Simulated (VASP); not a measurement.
TiO2, 3 atoms in the cell. The typed cell holds 3 atoms: a = 3.296 Å, b = 3.296 Å, c = 3.296 Å, α = 60.00°, β = 60.00°, γ = 60.00°. 

* Program: VASP 6.6.1
* Task: single point
* Functional: PBE
* Potentials or basis: VASP PAW PBE potentials, release 64 (Ti_sv, O)
* Cutoff: 600 eV
* k mesh: 3 × 3 × 3
* Occupations: gaussian, width 0.01 eV
* Spin: no spin polarisation
* Dipole correction: no
* Further INCAR settings: ALGO = Normal; EDIFF = 1e-06; NBANDS = 19

Potentials or basis: VASP PAW PBE potentials, release 64 (Ti_sv, O).

Run with:

```sh
$ cat potpaw_PBE.64/Ti_sv/POTCAR potpaw_PBE.64/O/POTCAR > POTCAR
$ mpirun -np 1 vasp_std > vasp.out
```

Hardware: 1 thread of Intel(R) Xeon(R) Platinum 8375C CPU @ 2.90GHz (Ice Lake), on a shared host.

Estimate the wall time of this run.

It took 9.1 s on 1 thread of Intel(R) Xeon(R) Platinum 8375C CPU @ 2.90GHz (Ice Lake), on a shared host, peak memory 0.15 GiB. Counts: scf iterations 15, k points 14.
